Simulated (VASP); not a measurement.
# Si8Ge7 (a cell with a defect) in VASP: a series of runs

The runs below take Si8Ge7 (a cell with a defect) through single point, with PBE.

Program: VASP 6.6.1. These are calculated values, not measurements. Logs are shortened: lines on timing, memory, paths and dates and some standing lists are left out, and cuts for length are marked.

### 1 The cell of the first run

The cell holds a defect, 15 atoms: a = 7.611 Å, b = 7.611 Å, c = 7.886 Å, α = 105.01°, β = 105.01°, γ = 117.60°.

### 2 Single point, PBE

The input, INCAR:

```
SYSTEM = Si8Ge7
PREC     = Accurate       ! precision mode
ENCUT    = 410            ! plane-wave cutoff, eV
EDIFF    = 1E-6           ! SCF threshold, eV
ISMEAR   = 0              ! smearing method
SIGMA    = 0.05           ! smearing width, eV
LREAL    = .False.        ! projectors in reciprocal space
LASPH    = .True.         ! aspherical terms in the spheres
NELM     = 120            ! most SCF steps
ALGO     = Normal         ! electronic algorithm
ISIF     = 2              ! what is computed and relaxed
LWAVE    = .False.        ! write WAVECAR
LCHARG   = .False.        ! write CHGCAR
GGA      = PE             ! functional
NBANDS   = 78             ! bands
GGA_COMPAT= .False.
```

The input, KPOINTS:

```
regular mesh
0
Gamma
  4 4 4
  0 0 0
```

The input, POSCAR:

```
Si8Ge7
1.0
    3.9429690315      0.0000000000     -6.5099937942
    3.9429690315      0.0000000000      6.5099937942
   -3.9429690315     -6.8294226952      0.0000000000
Si Ge
8 7
Direct
    0.7895018994      0.5936688402      0.3831707476
    0.2209487932      0.1196448564      0.3405936495
    0.7173103632      0.6027944322      0.8443082611
    0.2415138289      0.1269978979      0.8443082611
    0.5465460419     -0.1215883892      0.1187599650
    0.2403483344      0.5722139349      0.1187599650
    0.6534249608      0.0220183681      0.6754433289
    0.0789203133      0.5310291928      0.6099495061
    0.4155936987      0.9442952780      0.3598889847
    0.9083660480      0.4189778703      0.8205861974
    0.4016083073      0.9122201612      0.8205861974
    0.8373647618      0.8114547524      0.1873768922
    0.3759221318      0.3500121224      0.1873768922
    0.8478164991      0.8433590448      0.6911755518
    0.3083316358      0.3560507289      0.6643823647
```

Potentials or basis: VASP PAW PBE potentials, release 64 (Si, Ge_d).

Started as:

```bash
> cat potpaw_PBE.64/Si/POTCAR potpaw_PBE.64/Ge_d/POTCAR > POTCAR
> mpirun -np 1 vasp_std > vasp.out
```

OUTCAR:

```text
SYSTEM = Si8Ge7
   PREC = Accurate
   ENCUT = 410
   EDIFF = 1E-6
   ISMEAR = 0
   LREAL = .False.
   LASPH = .True.
   NELM = 120
   ISIF = 2
   GGA = PE

 ion  position               nearest neighbor table
   1  0.790  0.594  0.383-  14 2.44  13 2.51  12 2.51   8 2.77
   2  0.221  0.120  0.341-   9 2.41  15 2.41  13 2.42  12 2.42
   3  0.717  0.603  0.844-  12 2.41  14 2.42  10 2.45  15 2.48
   4  0.242  0.127  0.844-  13 2.41  14 2.42  11 2.45  15 2.48
   5  0.547  0.878  0.119-   9 2.41   6 2.41  12 2.45  11 2.46
   6  0.240  0.572  0.119-   9 2.41   5 2.41  13 2.45  10 2.46
   7  0.653  0.022  0.675-   9 2.39  10 2.41  11 2.41  14 2.43
   8  0.079  0.531  0.610-  10 2.45  11 2.45  15 2.66   1 2.77
   9  0.416  0.944  0.360-   7 2.39   6 2.41   5 2.41   2 2.41
  10  0.908  0.419  0.821-   7 2.41   3 2.45   8 2.45   6 2.46
  11  0.402  0.912  0.821-   7 2.41   4 2.45   8 2.45   5 2.46
  12  0.837  0.811  0.187-   3 2.41   2 2.42   5 2.45   1 2.51
  13  0.376  0.350  0.187-   4 2.41   2 2.42   6 2.45   1 2.51
  14  0.848  0.843  0.691-   3 2.42   4 2.42   7 2.43   1 2.44
  15  0.308  0.356  0.664-   2 2.41   3 2.48   4 2.48   8 2.66

  LATTYP: Found a face centered orthorhombic cell.
 ALAT       =     7.8859380630
 B/A-ratio  =     1.6510385302
 C/A-ratio  =     1.7320508076

  Lattice vectors:

 A1 = (   0.0000000000,  -6.8294226952,   6.5099937942)
 A2 = (   3.9429690315,  -6.8294226952,   0.0000000000)
 A3 = (   3.9429690315,   0.0000000000,   6.5099937942)

Analysis of symmetry for initial positions (statically):
=====================================================================
 Subroutine PRICEL returns:
 Original cell was already a primitive cell.

 Routine SETGRP: Setting up the symmetry group for a
 face centered orthorhombic supercell.

 Subroutine GETGRP returns: Found  2 space group operations
 (whereof  2 operations were pure point group operations)
 out of a pool of  8 trial point group operations.

The static configuration has the point symmetry C_1h.

Analysis of symmetry for dynamics (positions and initial velocities):
=====================================================================
 Subroutine PRICEL returns:
 Original cell was already a primitive cell.

 Routine SETGRP: Setting up the symmetry group for a
 face centered orthorhombic supercell.

 Subroutine GETGRP returns: Found  2 space group operations
 (whereof  2 operations were pure point group operations)
 out of a pool of  8 trial point group operations.

The dynamic configuration has the point symmetry C_1h.

 Subroutine INISYM returns: Found  2 space group operations
 (whereof  2 operations are pure point group operations),
 and found     1 'primitive' translations

----------------------------------------------------------------------------------------

                                     Primitive cell

  volume of cell :     350.6049

  direct lattice vectors                    reciprocal lattice vectors
     3.942969032  0.000000000 -6.509993794     0.126807996 -0.073212630 -0.076804989
     3.942969032  0.000000000  6.509993794     0.126807996 -0.073212630  0.076804989
    -3.942969032 -6.829422695  0.000000000     0.000000000 -0.146425261  0.000000000

  length of vectors
     7.610980488  7.610980488  7.885938063     0.165346192  0.165346192  0.146425261

  position of ions in fractional coordinates (direct lattice)
     0.789501899  0.593668840  0.383170748
     0.220948793  0.119644856  0.340593650
     0.717310363  0.602794432  0.844308261
     0.241513829  0.126997898  0.844308261
     0.546546042  0.878411611  0.118759965
     0.240348334  0.572213935  0.118759965
     0.653424961  0.022018368  0.675443329
     0.078920313  0.531029193  0.609949506
     0.415593699  0.944295278  0.359888985
     0.908366048  0.418977870  0.820586197
     0.401608307  0.912220161  0.820586197
     0.837364762  0.811454752  0.187376892
     0.375922132  0.350012122  0.187376892
     0.847816499  0.843359045  0.691175552
     0.308331636  0.356050729  0.664382365

  ion indices of the primitive-cell ions
   primitive index   ion index
                 1           1
                 2           2
                 3           3
                 4           4
                 5           5
                 6           6
                 7           7
                 8           8
                 9           9
                10          10
                11          11
                12          12
                13          13
                14          14
                15          15

----------------------------------------------------------------------------------------

 KPOINTS: regular mesh

Automatic generation of k-mesh.
 Grid dimensions read from file:
 generate k-points for:    4    4    4

 Generating k-lattice:

  Cartesian coordinates                     Fractional coordinates (reciprocal lattice)
     0.031701999 -0.018303158 -0.019201247     0.250000000  0.000000000  0.000000000
     0.031701999 -0.018303158  0.019201247     0.000000000  0.250000000  0.000000000
     0.000000000 -0.036606315  0.000000000     0.000000000  0.000000000  0.250000000

  Length of vectors
     0.041336548  0.041336548  0.036606315

  Shift w.r.t. Gamma in fractional coordinates (k-lattice)
     0.000000000  0.000000000  0.000000000

 Subroutine IBZKPT returns following result:
 ===========================================

 Found     24 irreducible k-points:

 Following reciprocal coordinates:
            Coordinates               Weight
  0.000000  0.000000  0.000000      1.000000
  0.250000  0.000000  0.000000      4.000000
 -0.000000 -0.250000  0.000000      4.000000
  0.500000  0.000000  0.000000      2.000000
  0.000000  0.500000  0.000000      2.000000
  0.250000  0.250000  0.000000      4.000000
[... 16 lines left out ...]
 -0.250000  0.250000  0.500000      2.000000
  0.500000  0.500000  0.500000      1.000000
   k-points           NKPTS =     24   k-points in BZ     NKDIM =     24   number of bands    NBANDS=     78
   number of dos      NEDOS =    301   number of ions     NIONS =     15
   total plane-waves  NPLWV = 135000
   dimension x,y,z NGX =    50 NGY =   50 NGZ =   54
   dimension x,y,z NGXF=   100 NGYF=  100 NGZF=  108
   ions per type =               8   7
   NGX,Y,Z   is equivalent  to a cutoff of  10.92, 10.92, 11.38 a.u.
   NGXF,Y,Z  is equivalent  to a cutoff of  21.84, 21.84, 22.77 a.u.
 SYSTEM =  Si8Ge7
   PREC   = accura    normal or accurate (medium, high low for compatibility)
   ISTART =      0    job   : 0-new  1-cont  2-samecut
   ICHARG =      2    charge: 1-file 2-atom 10-const
   ISPIN  =      1    spin polarized calculation?
   LNONCOLLINEAR =      F non collinear calculations
   LSORBIT =      F    spin-orbit coupling
   LASPH  =      T    aspherical Exc in radial PAW
   ENCUT  =  410.0 eV  30.13 Ry    5.49 a.u.  12.57 12.57 13.02*2*pi/ulx,y,z
   NELM   =    120;   NELMIN=  2; NELMDL= -5     # of ELM steps
   EDIFF  = 0.1E-05   stopping-criterion for ELM
   LREAL  =      F    real-space projection
   EDIFFG = 0.1E-04   stopping-criterion for IOM
   NSW    =      0    number of steps for IOM
   IBRION =     -1    ionic relax: 0-MD 1-quasi-New 2-CG
   NFREE  =      0    steps in history (QN), initial steepest desc. (CG)
   ISIF   =      2    stress and relaxation
   ISYM   =      2    0-nonsym 1-usesym 2-fastsym
   POTIM  = 0.5000    time-step for ionic-motion
   TEBEG  =    0.0;   TEEND  =   0.0 temperature during run
   PSTRESS=    0.0 pullay stress
   NELECT =     130.0000    total number of electrons
   NUPDOWN=      -1.0000    fix difference up-down
   EMIN   =  10.00;   EMAX   =-10.00  energy-range for DOS
   EFERMI =   0.00;   METHOD = LEGACY
   ISMEAR =     0;   SIGMA  =   0.05  broadening in eV -4-tet -1-fermi 0-gaus
   EFERMI_NEDOS =   21; number of points for ismear=-14 and -15
   IALGO  =     38    algorithm
   IMIX   =      4    mixing-type and parameters
     AMIX     =   0.40;   BMIX     =  1.00
     AMIX_MAG =   1.60;   BMIX_MAG =  1.00
  volume/ion in A,a.u.               =      23.37       157.73
  Fermi-wavevector in a.u.,A,eV,Ry     =   1.176115  2.222536 18.820227  1.383248
  Thomas-Fermi vector in A             =   2.312485
   LORBIT       =      0    0 simple, 1 ext, 2 COOP (PROOUT), +10 PAW based schemes
   GGA     = PE    functional components
   LHFCALC =     F    Hartree Fock is set to
   AEXX    =    0.0000 exact exchange contribution
   IVDW    =     0    specifies the selected vdW correction
   LEPSILON=     F    determine dielectric tensor
   LRPA    =     F    only Hartree local field effects (RPA)
 non-spin polarized calculation
 Gauss-broadening in eV      SIGMA  =   0.05
  energy-cutoff  :      410.00
  volume of cell :      350.60
 maximum number of plane-waves:      6639
   NGX = 25   NGY = 25   NGZ = 27

 number of electron     130.0000015 magnetization

 Free energy of the ion-electron system (eV)
  ---------------------------------------------------
  ext. energy  EPLUGINS =         0.00000000
  ---------------------------------------------------
  free energy    TOTEN  =       -71.75500407 eV

  energy without entropy =      -71.75497201  energy(sigma->0) =      -71.75498804

 E-fermi :   4.4015     XC(G=0):  -9.2260

 val. band max:        4.2933685569   @ k =   0.2500   0.0000   0.0000
 cond. band min:       4.4935893745   @ k =   0.0000   0.0000   0.5000
 fundamental gap:      0.2002208176
 Fermi energy:         4.4015355031

 k-point     1 :       0.0000    0.0000    0.0000
  band No.  band energies     occupation
      1     -19.9079      2.00000
      2     -19.9069      2.00000
      3     -19.9066      2.00000
      4     -19.9031      2.00000
      5     -19.9026      2.00000
      6     -19.8981      2.00000
[... 1909 lines left out ...]
     76       8.2908      0.00000
     77       8.4379      0.00000
 [bands above 77 left out]

------------------------ aborting loop because EDIFF is reached ----------------------------------------

  FORCE on cell =-STRESS in cart. coord.  units (eV):
  Direction    XX          YY          ZZ          XY          YZ          ZX
  --------------------------------------------------------------------------------------
  -------------------------------------------------------------------------------------
  Total       -1.7443635     -3.4866418     -8.2778244      0.0000000     -8.1424045      0.0000000
  in kB       -7.9713091    -15.9330890    -37.8276066      0.0000000    -37.2087711      0.0000000
  external PRESSURE =     -20.5773349 kB  Pullay stress =       0.0000000 kB

 VOLUME and BASIS-vectors are now :
 -----------------------------------------------------------------------------
  energy-cutoff  :      410.00
  volume of cell :      350.60
      direct lattice vectors                 reciprocal lattice vectors
     3.942969032  0.000000000 -6.509993794     0.126807996 -0.073212630 -0.076804989
     3.942969032  0.000000000  6.509993794     0.126807996 -0.073212630  0.076804989
    -3.942969032 -6.829422695  0.000000000     0.000000000 -0.146425261  0.000000000

 POSITION                                       TOTAL-FORCE (eV/Angst)
 -----------------------------------------------------------------------------------
      3.94297     -2.61683     -1.27487         0.000000     -0.000873      0.009799
      0.00000     -2.32606     -0.65949        -0.000000     -0.002911     -0.002897
      1.87605     -5.76614     -0.74550         0.001659     -0.001527      0.000550
     -1.87605     -5.76614     -0.74550        -0.001659     -0.001527      0.000550
      5.15030     -0.81106      2.16044         0.000018      0.001005      0.000335
      2.73564     -0.81106      2.16044        -0.000018      0.001005      0.000335
      0.00000     -4.61289     -4.11045         0.000000     -0.003507      0.003652
     -0.00000     -4.16560      2.94323        -0.000000     -0.008143      0.002272
      3.94297     -2.45783      3.44184        -0.000000      0.002469      0.001383
      1.99813     -5.60413     -3.18591        -0.000266      0.000979     -0.000798
      1.94484     -5.60413      3.32408         0.000266      0.000979     -0.000798
      5.76242     -1.27968     -0.16867         0.001693      0.002834     -0.002354
      2.12352     -1.27968     -0.16867        -0.001693      0.002834     -0.002354
      3.94297     -4.72033     -0.02902         0.000000      0.001912     -0.002460
      0.00000     -4.53735      0.31065        -0.000000      0.004471     -0.007216
 -----------------------------------------------------------------------------------
    total drift:                                0.000127      0.001544     -0.002259

  FREE ENERGIE OF THE ION-ELECTRON SYSTEM (eV)
  ---------------------------------------------------
  free  energy   TOTEN  =       -71.7550040725 eV

  energy  without entropy=      -71.7549720134  energy(sigma->0) =      -71.75498804
```

Wall time 15 min (1 thread of Oxide Virtual Turin-like, shared host); peak memory 0.51 GiB.

Results:

```yaml
Free_energy: -71.7550 eV
Pressure: -2.1 GPa
Largest_force: 0.010 eV/Å
Band_gap_on_the_k_mesh: 0.20 eV
```

Forces on the atoms (eV/Å):
```
Si   0.000 -0.001  0.010
Si   0.000 -0.003 -0.003
Si   0.002 -0.002  0.001
Si  -0.002 -0.002  0.001
Si   0.000  0.001  0.000
Si   0.000  0.001  0.000
Si   0.000 -0.004  0.004
Si   0.000 -0.008  0.002
Ge   0.000  0.002  0.001
Ge   0.000  0.001 -0.001
Ge   0.000  0.001 -0.001
Ge   0.002  0.003 -0.002
Ge  -0.002  0.003 -0.002
Ge   0.000  0.002 -0.002
Ge   0.000  0.004 -0.007
```

Levels at points of the mesh, in eV from the valence-band top:
```csv
k point,band 62,band 63,band 64,band 65,band 66,band 67,band 68,band 69
"(0.00, 0.00, 0.00)",-0.82,-0.79,-0.08,-0.02,0.72,0.90,0.91,1.27
"(0.50, 0.00, 0.00)",-1.16,-1.03,-0.65,-0.44,0.40,1.39,1.60,1.66
"(0.00, 0.50, 0.00)",-1.19,-0.95,-0.71,-0.48,0.66,1.39,1.62,1.98
"(0.50, 0.50, 0.00)",-0.88,-0.53,-0.39,-0.29,0.26,1.14,1.16,1.50
"(0.00, 0.00, 0.50)",-0.97,-0.89,-0.84,-0.37,0.20,0.97,1.82,1.87
"(0.50, 0.50, 0.50)",-1.30,-1.22,-1.14,-0.85,0.45,1.66,1.90,1.90
```

### 3 Single point, PBE

The input, INCAR:

```
SYSTEM = Si8Ge7
PREC     = Accurate       ! precision mode
ENCUT    = 410            ! plane-wave cutoff, eV
EDIFF    = 1E-6           ! SCF threshold, eV
ISMEAR   = 0              ! smearing method
SIGMA    = 0.05           ! smearing width, eV
LREAL    = .FALSE.        ! projectors in reciprocal space
LASPH    = .TRUE.         ! aspherical terms in the spheres
NELM     = 120            ! most SCF steps
ALGO     = Normal         ! electronic algorithm
ISIF     = 2              ! what is computed and relaxed
LWAVE    = .FALSE.        ! write WAVECAR
LCHARG   = .FALSE.        ! write CHGCAR
GGA      = PE             ! functional
NBANDS   = 78             ! bands
GGA_COMPAT= .FALSE.
```

The input, KPOINTS:

```
Automatic mesh
0
G
  4 4 4
  0 0 0
```

The input, POSCAR:

```
Si8Ge7
1.0
    3.9429690315      0.0000000000     -6.5099937942
    3.9429690315      0.0000000000      6.5099937942
   -3.9429690315     -6.8294226952      0.0000000000
Si Ge
8 7
Direct
    0.7106185191      0.5707233013      0.3300010997
    0.2592777945      0.1193825766      0.3300010997
    0.7292731282      0.5950845210      0.8243575264
    0.2248543019      0.1034584873      0.8283129120
    0.6439114986     -0.0273932888      0.1165183406
    0.1588638092      0.5655113550      0.2243750414
    0.6584084270      0.0366634411      0.6525676033
    0.1159041464      0.4941591921      0.6525676033
    0.6726947204      1.2253831121      0.3980777177
    0.9420780919      0.4337120159      0.8757899850
    0.3975091567      0.8982445035      0.7957537910
    0.8542784345      0.8117518194      0.1660301391
    0.3076238865      0.3470038011      0.1546275647
    0.8292398321      0.8298611845      0.6588430971
    0.3289819086      0.3296032610      0.6588430971
```

Potentials or basis: VASP PAW PBE potentials, release 64 (Si, Ge_d).

Started as:

```bash
> cat potpaw_PBE.64/Si/POTCAR potpaw_PBE.64/Ge_d/POTCAR > POTCAR
> mpirun -np 1 vasp_std > vasp.out
```

Wall time 17 min (1 thread of Oxide Virtual Turin-like, shared host); peak memory 0.5 GiB.

Results (log left out):

```yaml
Free_energy: -69.4925 eV
Pressure: -3.1 GPa
Largest_force: 0.015 eV/Å
Band_gap_on_the_k_mesh: zero (bands 65 and 66 overlap by 0.45 eV)
```

Forces in eV/Å, atoms in the order of the input:
```
Si  -0.001  0.002  0.010
Si   0.001  0.002  0.010
Si   0.000  0.001 -0.003
Si   0.000 -0.004 -0.001
Si   0.000 -0.001 -0.004
Si   0.000  0.012  0.000
Si  -0.003  0.003 -0.010
Si   0.003  0.003 -0.010
Ge   0.000 -0.004 -0.006
Ge   0.000 -0.015  0.002
Ge   0.000  0.005  0.006
Ge   0.000  0.001  0.002
Ge   0.000  0.008 -0.004
Ge   0.000 -0.006  0.004
Ge   0.000 -0.006  0.004
```

Stress tensor (GPa, compression positive):
```
-5.16  0.00  0.00
 0.00 -1.55 -0.88
 0.00 -0.88 -2.49
```

Levels at points of the mesh, in eV from the Fermi level:
```tsv
k point	band 62	band 63	band 64	band 65	band 66	band 67	band 68	band 69
(0.00, 0.00, 0.00)	-0.43	-0.40	-0.19	-0.01	0.51	0.69	1.00	1.32
(0.50, 0.00, 0.00)	-1.04	-0.89	-0.57	-0.02	0.17	0.33	1.21	1.51
(0.00, 0.50, 0.00)	-1.00	-0.94	-0.46	-0.11	0.24	0.82	1.42	1.86
(0.50, 0.50, 0.00)	-1.05	-0.51	-0.35	-0.27	0.39	1.13	1.13	1.49
(0.00, 0.00, 0.50)	-1.04	-0.70	-0.44	-0.25	0.44	0.78	1.41	1.60
(0.50, 0.50, 0.50)	-1.28	-1.11	-1.05	-0.77	-0.37	0.46	0.98	1.57
```

The gap in the log of VASP goes by the Fermi energy; the results here count the filled bands.